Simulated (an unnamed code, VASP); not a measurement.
# One calculation of MnO2, two programs

```xyz
3
Lattice="1.4284 0.8247 4.5839 -1.4284 0.8247 4.5839 0.0000 -1.6494 4.5839" Properties=species:S:1:pos:R:3 pbc="T T T"
Mn    0.0000    0.0000    0.0000
O     0.0000    0.0000    3.6355
O     0.0000    0.0000   10.1163
```

Alike in both runs: task single point; functional PBE; k mesh 12 × 12 × 12; occupations gaussian, width 0.02 eV; no spin polarisation; Hubbard terms Mn d U = 3.9 eV.

```csv
,VASP,unnamed code
version,VASP 6.6.1,unnamed code
potentials or method,"VASP PAW PBE potentials, release 64 (Mn_pv, O)","scalar-relativistic, plane waves, PAW"
plane-wave cutoff (eV),520,420
valence electrons in the cell,25,27
```

```csv
,VASP,unnamed code,unnamed code less VASP
gap on the k mesh at the Fermi level (eV),none,none,-
pressure (GPa),-2.3,0.7,+2.99
"traceless stress, the component that is largest in VASP (GPa)",1.96,1.23,-0.734
rms of the force components (eV/Å),0.104,0.007,-0.0969
```

The programs project onto different local orbitals, so the same U acts differently, and such runs can settle in different states. Atom by atom the forces differ by 0.097 eV/Å (rms over components). A gap of «none» marks a metal or a gap that the smearing closes. VASP's potentials hold 25 valence electrons a cell and the unnamed code's 27, so a difference there can come from the potentials and not from the codes. The unnamed code's warnings: filled band counts differ across k points.

How long it took:

- unnamed code: 18 s of wall time on 1 thread of an Arm Neoverse V1, started by `dft run input.yaml --threads 1 --pin off --max-ram 2560MiB --backend cpu --events-out ev --progress --plain --runs-dir out`.

Each time is that of a single run on a shared host, so it is rough. A run may also have computed things that aren't shown. The unnamed code was a development build.
